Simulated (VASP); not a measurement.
Set up this calculation in VASP 6.6.1, as the native input.

| Property | Result |
| --- | --- |
| Task | single point |
| Functional | PBE |
| Potentials or basis | VASP PAW PBE potentials, release 64 (Sr_sv, Al, O) |
| Cutoff | 600 eV |
| k mesh | 6 × 6 × 4 |
| Occupations | gaussian, width 0.2 eV |
| Spin | no spin polarisation |
| Dipole correction | no |
| Further INCAR settings | ALGO = Normal; EDIFF = 1e-06; NBANDS = 16 |

The structure of SrAlO lies in POSCAR:

```
SrAlO
1.0
    1.8712970056     -3.4989078776      0.3331930806
    1.8712970056      3.4989078776      0.3331930806
   -0.9177389841      0.0000000000      5.2046127298
Sr Al O
1 1 1
Direct
    0.5000000000      0.5000000000      0.0000000000
    0.0000000000      0.0000000000      0.5000000000
    0.5000000000      0.5000000000      0.5000000000
```

The cell was generated, and may not be a known phase.

These files were run (other wordings do the same):

INCAR

```
PREC = Accurate
ENCUT = 600
EDIFF = 1E-6
ISMEAR = 0
SIGMA = 0.2
LREAL = False
LASPH = True
NELM = 120
ALGO = Normal
ISIF = 2
LWAVE = False
LCHARG = True
GGA = PE
LELF = True
LVHAR = True
NBANDS = 16
GGA_COMPAT = False
```

KPOINTS

```
Automatic mesh
0
Gamma
  6 6 4
```

Potentials or basis: VASP PAW PBE potentials, release 64 (Sr_sv, Al, O).

The run is started by

```sh
$ cat potpaw_PBE.64/Sr_sv/POTCAR potpaw_PBE.64/Al/POTCAR potpaw_PBE.64/O/POTCAR > POTCAR
$ mpirun -np 1 vasp_std > vasp.out
```

It gave:

```yaml
Pressure: 0.4 GPa
Band_gap_on_the_k_mesh: zero (an odd number of electrons rules out a gap without spin polarisation)
```

Run time: 43 s on 1 thread of Intel Xeon 8481C (shared host), peak memory 0.24 GiB.
